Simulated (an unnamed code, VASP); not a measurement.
# RuW7S16 in VASP and in the unnamed code

```
Ru W S
1.0
     6.30640    0.00000    0.00000
    -3.15320    5.46150    0.00000
     0.00000    0.00000   12.32300
Ru W S
1 7 16
Direct
  0.19194 0.38129 0.25037
  0.16099 0.81767 0.25034
  0.66252 0.32170 0.25034
  0.65952 0.81745 0.25035
  0.33498 0.16727 0.75036
  0.33514 0.66730 0.75036
  0.83528 0.16727 0.75036
  0.83482 0.66664 0.75036
  0.16854 0.33409 0.62348
  0.16823 0.83404 0.62347
  0.66808 0.33316 0.62328
  0.66878 0.83403 0.62347
  0.31658 0.16603 0.12984
  0.34260 0.68232 0.11728
  0.85232 0.16569 0.12979
  0.82587 0.64864 0.12402
  0.16854 0.33409 0.87723
  0.16823 0.83404 0.87724
  0.66808 0.33316 0.87743
  0.66878 0.83403 0.87724
  0.31661 0.16603 0.37086
  0.34265 0.68245 0.38343
  0.85228 0.16569 0.37091
  0.82587 0.64863 0.37667
```

Alike in both runs: task single point; functional PBEsol; k mesh 3 × 3 × 2; occupations gaussian, width 0.05 eV; collinear spin.

```csv
,VASP,unnamed code
version,VASP 6.6.1,unnamed code
potentials or method,"VASP PAW PBE potentials, release 64 (Ru_pv, W_sv, S)","scalar-relativistic, plane waves, PAW"
plane-wave cutoff (eV),520,420
valence electrons in the cell,208,210
```

```csv
,VASP,unnamed code,unnamed code less VASP
gap on the k mesh at the Fermi level (eV),0.27,0.27,-0.003
least direct gap on the mesh (eV),0.57,0.56,-0.005
pressure (GPa),0.5,0.5,-0.08
"traceless stress, the component that is largest in VASP (GPa)",-1.71,-1.70,+0.008
rms of the force components (eV/Å),0.021,0.017,-0.0042
net moment per atom (μB),0.00,0.00,0.000
```

VASP's potentials were made for PBE, not for PBEsol. Atom by atom the forces differ by 0.010 eV/Å (rms over components). VASP's potentials hold 208 valence electrons a cell and the unnamed code's 210, so a difference there can come from the potentials and not from the codes. The unnamed code's warnings: seeded moment not kept.

Spin-orbit coupling is off throughout.

How long it took:

|  | VASP | unnamed code |
| --- | --- | --- |
| wall time | not given | 34 s |
| run on | 1 MPI rank | 8 threads |
| processor | AMD EPYC 7R13 (Zen 3) | Intel Xeon Platinum 8259CL (Skylake/Cascade Lake) |
| GPUs | 1 NVIDIA H100 GPU | none |
| launch command | `mpirun -np 1 vasp_std > vasp.out` | `dft run input.yaml --threads 8 --pin off --max-ram 16384MiB --backend cpu --events-out ev --progress --plain --runs-dir out` |

Each run was timed once on a shared host, so it is rough. A time includes anything else that the run computed. The unnamed code was a development build. These times show the scale of the cost.
